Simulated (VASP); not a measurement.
# TmSb2Cl2 (P-3m1) in VASP: further runs, part 3 of 3

VASP 6.6.1. Earlier steps stand in the parts before.

## 4. Relaxation of cell and atoms, PBE

This run uses another cell than the first one, of 32.28 Å³/atom.

INCAR

```
ALGO = Normal ; EDIFF = 1E-7
EDIFFG = -0.04 ; ENCUT = 500
GGA = PE ; GGA_COMPAT = F
IBRION = 2 ; ISIF = 3
ISMEAR = 0 ; LASPH = T
LCHARG = F ; LMAXMIX = 6
LREAL = F ; LWAVE = F
NELM = 200 ; NELMIN = 4
NSW = 90 ; PREC = Accurate
SIGMA = 0.1
```

KPOINTS

```
k-points
0
Gamma
  6 6 2
```

POSCAR

```
TmSb2Cl2
1.0
    4.9147638500      0.0000000000      0.0000000000
   -2.4573819200      4.2563103500      0.0000000000
    0.0000000000      0.0000000000      7.7144734800
Tm Sb Cl
1 2 2
Direct
    0.0000000000      0.0000000000      0.0000000000
    0.3333333300      0.6666666700      0.6459000100
    0.6666666700      0.3333333300      0.3540999900
    0.3333333300      0.6666666700      0.2585000100
    0.6666666700      0.3333333300      0.7414999900
```

The run is started by

```
$ cat potpaw_PBE.64/Tm_3/POTCAR potpaw_PBE.64/Sb/POTCAR potpaw_PBE.64/Cl/POTCAR > POTCAR
$ mpirun -np 1 vasp_std > vasp.out
```

It took 17 min on 1 thread of Intel Xeon 6975P-C (Granite Rapids), shared host; peak memory 0.29 GiB.

It converged, with:

| Item | Value |
| --- | --- |
| Free energy | -21.5214 eV |
| Relaxed volume | 31.03 Å³/atom |
| Relaxed cell | a = 3.945 Å, b = 3.945 Å, c = 11.510 Å, α = 90.00°, β = 90.00°, γ = 120.00° |
| Space group after relaxing (to 0.1 Å) | P-3m1 (No. 164) |
| Energy gained by relaxing | 1405.6 meV/atom |
| Ionic steps | 49 |
| Pressure after relaxing | -0.1 GPa |
| Largest force after relaxing | 0.014 eV/Å |
| Band gap on the k mesh | zero (an odd number of electrons rules out a gap without spin polarisation) |

Forces on the atoms (eV/Å):
```
Tm   0.000  0.000  0.000
Sb   0.000  0.000 -0.014
Sb   0.000  0.000  0.014
Cl   0.000  0.000 -0.013
Cl   0.000  0.000  0.013
```

Stress tensor (GPa, compression positive):
```
-0.13  0.00  0.00
 0.00 -0.13  0.00
 0.00  0.00  0.08
```

The path:
```csv
step,energy change (eV),largest force (eV/Å),pressure (GPa),volume (Å³)
1,0.0000,2.0904,-1.61,161.38
3,-1.9727,2.5645,1.55,132.94
5,-2.0904,2.5272,4.38,124.96
7,-2.1655,2.5712,7.27,119.44
9,-2.9534,3.3636,7.49,118.44
11,-3.9113,2.7621,4.65,124.39
13,-4.4536,1.9497,-3.07,144.75
15,-5.7962,1.1179,-0.56,140.05
17,-5.9984,0.8843,1.64,138.26
19,-6.1621,0.7348,0.76,144.26
21,-6.2366,0.5007,-0.69,153.70
23,-6.4768,0.6969,1.68,147.11
25,-6.5306,1.1537,3.55,139.30
27,-6.3308,1.0809,4.17,127.37
29,-6.3388,0.9969,-0.40,129.33
31,-6.4200,1.5840,1.77,128.41
33,-6.5222,1.1919,1.56,130.26
35,-6.8856,0.5107,1.54,138.77
37,-6.9569,0.1435,1.97,142.75
39,-6.9619,0.4643,2.05,143.88
41,-7.0020,0.2946,-0.11,150.65
43,-7.0184,0.1907,-0.06,151.61
45,-7.0232,0.0486,0.38,151.95
47,-7.0267,0.0089,0.12,153.91
49,-7.0279,0.0135,-0.06,155.15
```

Final structure:
```xyz
5
Lattice="3.9453 0.0000 0.0000 -1.9726 3.4167 0.0000 0.0000 0.0000 11.5098" Properties=species:S:1:pos:R:3 pbc="T T T"
Tm    0.0000    0.0000    0.0000
Sb    0.0000    2.2778    6.6075
Sb    1.9726    1.1389    4.9023
Cl    0.0000    2.2778    1.4916
Cl    1.9726    1.1389   10.0181
```

Levels at points of the mesh, in eV from the Fermi level:
| k point | band 13 | band 14 | band 15 | band 16 | band 17 | band 18 | band 19 | band 20 |
| --- | --- | --- | --- | --- | --- | --- | --- | --- |
| (0.00, 0.00, 0.00) | -5.61 | -2.15 | -0.59 | -0.59 | 0.56 | 0.56 | 0.58 | 1.41 |
| (0.50, 0.00, 0.00) | -6.05 | -4.25 | -2.81 | -2.40 | -0.61 | 0.69 | 0.99 | 2.17 |
| (0.00, 0.00, 0.50) | -5.61 | -1.91 | -0.59 | -0.59 | 0.27 | 0.55 | 0.55 | 0.94 |
| (0.50, 0.00, 0.50) | -6.06 | -4.22 | -2.83 | -2.40 | -0.59 | 0.69 | 0.98 | 2.17 |

Caveat: the k points lie up to 0.31 Å⁻¹ apart in the final cell, too coarse for converged energies and pressures of a metal; a cell axis changed by over 15 % at a fixed basis, so the end point is rough; spin-orbit coupling is left out, which moves the levels of the heavy elements; this functional lacks dispersion, which binds layers or chains, so the pressure and a relaxed spacing across them are unreliable; the 4f electrons are frozen in the core, so they carry no moment and show no levels; an odd number of electrons without spin polarisation forces a metal; a magnetic or distorted state may lie lower; the run has no spin polarisation. Spin polarisation is off, so any magnetic state and its effect on volume and gap are missing.

## 5. Single point, PBE

This run uses another cell than the first one, of 34.14 Å³/atom.

INCAR

```
SYSTEM = TmSb2Cl2
PREC = Accurate ; ENCUT = 500
EDIFF = 1E-6 ; ISMEAR = 0
SIGMA = 0.1 ; LREAL = .FALSE.
LASPH = .TRUE. ; NELM = 200
ALGO = Normal ; ISIF = 2
LWAVE = .FALSE. ; LCHARG = .FALSE.
GGA = PE ; NBANDS = 24
GGA_COMPAT = .FALSE. ; LMAXMIX = 6
```

KPOINTS

```
Automatic mesh
0
G
  12 12 4
  0 0 0
```

POSCAR

```
TmSb2Cl2
1.0
    3.9101570392      0.0000000000      0.0000000000
   -1.9550785196      3.3862953287      0.0000000000
    0.0000000000      0.0000000000     12.8935096043
Tm Sb Cl
1 2 2
Direct
    0.0000000000      0.0000000000      0.0000000000
    0.3333333333      0.6666666667      0.5664948131
    0.6666666667      0.3333333333      0.4335051869
    0.3333333333      0.6666666667      0.1175546748
    0.6666666667      0.3333333333      0.8824453252
```

The run is started by

```
$ cat potpaw_PBE.64/Tm_3/POTCAR potpaw_PBE.64/Sb/POTCAR potpaw_PBE.64/Cl/POTCAR > POTCAR
$ mpirun -np 1 vasp_std > vasp.out
```

Run time: 3 min. Hardware: 1 thread of Intel Xeon 6975P-C (Granite Rapids), shared host; peak memory 0.46 GiB.

Results (log left out):

```yaml
Free_energy: -21.6393 eV
Pressure: 0.1 GPa
Largest_force: 0.090 eV/Å
Band_gap_on_the_k_mesh: zero (an odd number of electrons rules out a gap without spin polarisation)
```

Forces on the atoms (eV/Å):
```
Tm   0.000  0.000  0.000
Sb   0.000  0.000  0.090
Sb   0.000  0.000 -0.090
Cl   0.000  0.000  0.024
Cl   0.000  0.000 -0.024
```

Stress tensor (GPa, compression positive):
```
0.09 0.00 0.00
0.00 0.09 0.00
0.00 0.00 0.21
```

Levels at points of the mesh, in eV from the Fermi level:
| k point | band 14 | band 15 | band 16 | band 17 | band 18 | band 19 | band 20 | band 21 |
| --- | --- | --- | --- | --- | --- | --- | --- | --- |
| (0.00, 0.00, 0.00) | -2.29 | -0.55 | -0.55 | 0.56 | 0.64 | 0.64 | 1.12 | 1.27 |
| (0.50, 0.00, 0.00) | -4.39 | -2.92 | -2.42 | -0.61 | 0.69 | 0.93 | 2.36 | 2.60 |
| (0.00, 0.00, 0.50) | -2.21 | -0.55 | -0.55 | 0.37 | 0.64 | 0.64 | 0.89 | 1.63 |
| (0.50, 0.00, 0.50) | -4.38 | -2.92 | -2.42 | -0.61 | 0.69 | 0.92 | 2.37 | 2.61 |

Caveat: spin-orbit coupling is left out, which moves the levels of the heavy elements; this functional lacks dispersion, which binds layers or chains, so the pressure and a relaxed spacing across them are unreliable; the 4f electrons are frozen in the core, so they carry no moment and show no levels; an odd number of electrons without spin polarisation forces a metal; a magnetic or distorted state may lie lower; the run has no spin polarisation.

## 6. Relaxation of cell and atoms, PBE

INCAR

```
ALGO = Normal
EDIFF = 1E-7
EDIFFG = -0.01
ENCUT = 500
GGA = PE
GGA_COMPAT = F
IBRION = 2
ISIF = 3
ISMEAR = 0
LASPH = T
LCHARG = F
LMAXMIX = 6
LREAL = F
LWAVE = F
NELM = 200
NELMIN = 4
NSW = 100
PREC = Accurate
SIGMA = 0.1
```

KPOINTS

```
k-points
0
Gamma
  12 12 4
```

POSCAR

```
TmSb2Cl2
1.0
    3.9266394054      0.0000000000      0.0000000000
   -1.9633197027      3.4005694766      0.0000000000
    0.0000000000      0.0000000000     11.9599765099
Tm Sb Cl
1 2 2
Direct
    0.0000000000      0.0000000000      0.0000000000
    0.3333333333      0.6666666667      0.5712360009
    0.6666666667      0.3333333333      0.4287639991
    0.3333333333      0.6666666667      0.1256047097
    0.6666666667      0.3333333333      0.8743952903
```

Potentials or basis: VASP PAW PBE potentials, release 64 (Tm_3, Sb, Cl), 4f in core.

The run is started by

```
$ cat potpaw_PBE.64/Tm_3/POTCAR potpaw_PBE.64/Sb/POTCAR potpaw_PBE.64/Cl/POTCAR > POTCAR
$ mpirun -np 1 vasp_std > vasp.out
```

Wall time 33 min (1 thread of Intel Xeon 6975P-C (Granite Rapids), shared host); peak memory 0.44 GiB.

It converged, with:

```
Free energy                           : -21.6372 eV
Relaxed volume                        : 33.93 Å³/atom
Relaxed cell                          : a = 3.910 Å, b = 3.910 Å, c = 12.811 Å, α = 90.00°, β = 90.00°, γ = 120.00°
Space group after relaxing (to 0.1 Å) : P-3m1 (No. 164)
Energy gained by relaxing             : 2.6 meV/atom
Ionic steps                           : 22
Pressure after relaxing               : 0.0 GPa
Largest force after relaxing          : 0.005 eV/Å
Band gap on the k mesh                : zero (an odd number of electrons rules out a gap without spin polarisation)
```

Forces in eV/Å, atoms in the order of the input:
```
Tm   0.000  0.000  0.000
Sb   0.000  0.000 -0.003
Sb   0.000  0.000  0.003
Cl   0.000  0.000  0.005
Cl   0.000  0.000 -0.005
```

The path:
```tsv
step	energy change (eV)	largest force (eV/Å)	pressure (GPa)	volume (Å³)
1	0.0000	0.1035	0.21	159.70
2	-0.0019	0.0941	-0.16	160.65
3	-0.0020	0.0713	-0.12	160.54
4	-0.0035	0.0755	-0.02	160.42
5	-0.0047	0.0823	0.14	160.21
6	-0.0061	0.0425	0.11	160.97
7	-0.0069	0.1136	0.02	163.23
8	-0.0072	0.0887	0.05	162.46
9	-0.0084	0.0936	-0.06	163.45
10	-0.0092	0.0997	-0.18	164.64
11	-0.0091	0.1473	-0.41	167.04
12	-0.0095	0.1039	-0.28	165.63
13	-0.0100	0.0960	-0.25	165.83
14	-0.0113	0.0693	-0.17	166.42
15	-0.0128	0.0310	-0.01	167.60
16	-0.0114	0.0940	0.33	169.95
17	-0.0130	0.0147	0.09	168.22
18	-0.0130	0.0111	0.08	168.16
19	-0.0131	0.0128	0.06	168.47
20	-0.0132	0.0160	0.00	169.41
21	-0.0132	0.0165	-0.01	169.57
22	-0.0132	0.0053	0.00	169.65
```

Final structure:
```
CELL_PARAMETERS angstrom
3.91032 0.00000 0.00000
-1.95516 3.38644 0.00000
0.00000 0.00000 12.81138
ATOMIC_POSITIONS crystal
Tm 0.00000 0.00000 0.00000
Sb 0.33333 0.66667 0.56727
Sb 0.66667 0.33333 0.43273
Cl 0.33333 0.66667 0.11854
Cl 0.66667 0.33333 0.88146
```

Levels at points of the mesh, in eV from the Fermi level:
```csv
k point,band 15,band 16,band 17,band 18,band 19,band 20
"(0.00, 0.00, 0.00)",-0.52,-0.52,0.57,0.64,0.64,1.12
"(0.50, 0.00, 0.00)",-2.92,-2.39,-0.61,0.71,0.91,2.37
"(0.00, 0.00, 0.50)",-0.52,-0.52,0.37,0.64,0.64,0.88
"(0.50, 0.00, 0.50)",-2.92,-2.39,-0.61,0.71,0.90,2.38
```

Caveat: spin-orbit coupling is left out, which moves the levels of the heavy elements; this functional lacks dispersion, which binds layers or chains, so the pressure and a relaxed spacing across them are unreliable; the 4f electrons are frozen in the core, so they carry no moment and show no levels; an odd number of electrons without spin polarisation forces a metal; a magnetic or distorted state may lie lower; the run has no spin polarisation. With open d or f shells a metallic result of PBE can be an artefact of self-interaction; +U or a hybrid may open a gap.

## 7. Summary

| task | cell | k mesh | gap on the mesh (eV) | pressure (GPa) | relaxed volume (Å³/atom) | largest force (eV/Å) |
| --- | --- | --- | --- | --- | --- | --- |
| single point | a = 3.927, b = 3.927, c = 11.960 Å, angles 90.0, 90.0, 120.0°, 5 atoms, atomic positions A | 6 × 6 × 2 | none | 0.3 | - | 0.09 |
| single point | a = 4.915, b = 4.915, c = 7.714 Å, angles 90.0, 90.0, 120.0°, 5 atoms, atomic positions B | 6 × 6 × 2 | none | -1.6 | - | 2.09 |
| relaxation of cell and atoms | relaxed from a = 4.915, b = 4.915, c = 7.714 Å, angles 90.0, 90.0, 120.0°, 5 atoms, atomic positions B | 6 × 6 × 2 | none | -0.1 | 31.03 | 0.01 |
| single point | a = 3.910, b = 3.910, c = 12.894 Å, angles 90.0, 90.0, 120.0°, 5 atoms, atomic positions C | 12 × 12 × 4 | none | 0.1 | - | 0.09 |
| relaxation of cell and atoms | relaxed from a = 3.927, b = 3.927, c = 11.960 Å, angles 90.0, 90.0, 120.0°, 5 atoms, atomic positions A | 12 × 12 × 4 | none | 0.0 | 33.93 | 0.01 |

Alike in all rows: level PBE; potentials or basis VASP PAW PBE potentials, release 64 (Tm_3, Sb, Cl), 4f in core; no spin polarisation; cutoff (eV) 500; smearing gaussian 0.1 eV.

Caveats: some runs use coarse meshes; spin-orbit coupling is left out, which moves the levels of the heavy elements; the 4f electrons are frozen in the core, so they carry no moment and show no levels; an odd number of electrons without spin polarisation forces a metal; a magnetic or distorted state may lie lower; the run has no spin polarisation; this functional lacks dispersion, which binds layers or chains, so the pressure and a relaxed spacing across them are unreliable (at least some runs); a cell axis changed by over 15 % at a fixed basis, so the end point is rough (at least some runs).

Absolute energies hang on the potentials; compare differences alone.
